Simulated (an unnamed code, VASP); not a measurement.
**Ge: VASP beside the unnamed code**

INCAR

```
SYSTEM = Ge
PREC = Accurate
ENCUT = 520
EDIFF = 1E-6
ISMEAR = 0
SIGMA = 0.15
LREAL = .False.
LASPH = .True.
NELM = 60
ALGO = Normal
ISIF = 2
LWAVE = .False.
LCHARG = .False.
GGA = PS
NBANDS = 21
```

File KPOINTS:

```
Automatic mesh
0
Gamma
  18 18 10
  0 0 0
```

POSCAR

```
Ge
1.0
    1.4880529250     -2.5946896100      0.0000000000
    1.4880529250      2.5946896100      0.0000000000
    0.0000000000      0.0000000000      4.7275957900
Ge
2
Direct
    0.7243637530      0.2756362470      0.2500000000
    0.3334466300      0.6665533700      0.7500000000
```

Input for the unnamed code:

```yaml
crystal:
  lattice:
    - [1.488052925, -2.59468961, 0.0]
    - [1.488052925, 2.59468961, 0.0]
    - [0.0, 0.0, 4.72759579]
  atoms:
    - { symbol: Ge, position: [0.724363753, 0.275636247, 0.25] }
    - { symbol: Ge, position: [0.33344663, 0.66655337, 0.75] }
basis:
  ecutwfc: 420
kpoints:
  mp_grid: { grid: [18, 18, 10] }
hamiltonian:
  xc: pbesol
scf:
  occupations: { method: gaussian, width: 0.15 }
output:
  forces: true
  stress: true
  eigenvalues: true
```

Alike in both runs: task single point; functional PBEsol; k mesh 18 × 18 × 10; occupations gaussian, width 0.15 eV; no spin polarisation.

```csv
,VASP,unnamed code
version,VASP 6.6.1,unnamed code
potentials or method,"VASP PAW PBE potentials, release 64 (Ge_d)","scalar-relativistic, plane waves, PAW"
plane-wave cutoff (eV),520,420
valence electrons in the cell,28,28
```

|  | VASP | unnamed code | unnamed code less VASP |
| --- | --- | --- | --- |
| gap on the k mesh at the Fermi level (eV) | none | none | - |
| pressure (GPa) | 0.6 | 0.5 | -0.06 |
| traceless stress, the component that is largest in VASP (GPa) | -1.56 | -1.56 | -0.001 |
| rms of the force components (eV/Å) | 0.012 | 0.012 | +0.0001 |

VASP's potentials were made for PBE, not for PBEsol. Atom by atom the forces differ by 0.000 eV/Å (rms over components). A gap of «none» marks a metal or a gap that the smearing closes. With one functional, cell and mesh, what is left measures potentials, basis and numerics.

Run times:

- unnamed code: 12 s of wall time on 1 thread of an Intel Xeon at 2.7 GHz, started by `dft run input.yaml --threads 1 --pin off --max-ram 2560MiB --backend cpu --events-out ev --progress --plain --runs-dir out`.

Each run was timed once on a shared host, so it is rough. A time includes anything else that the run computed. The unnamed code was a development build.
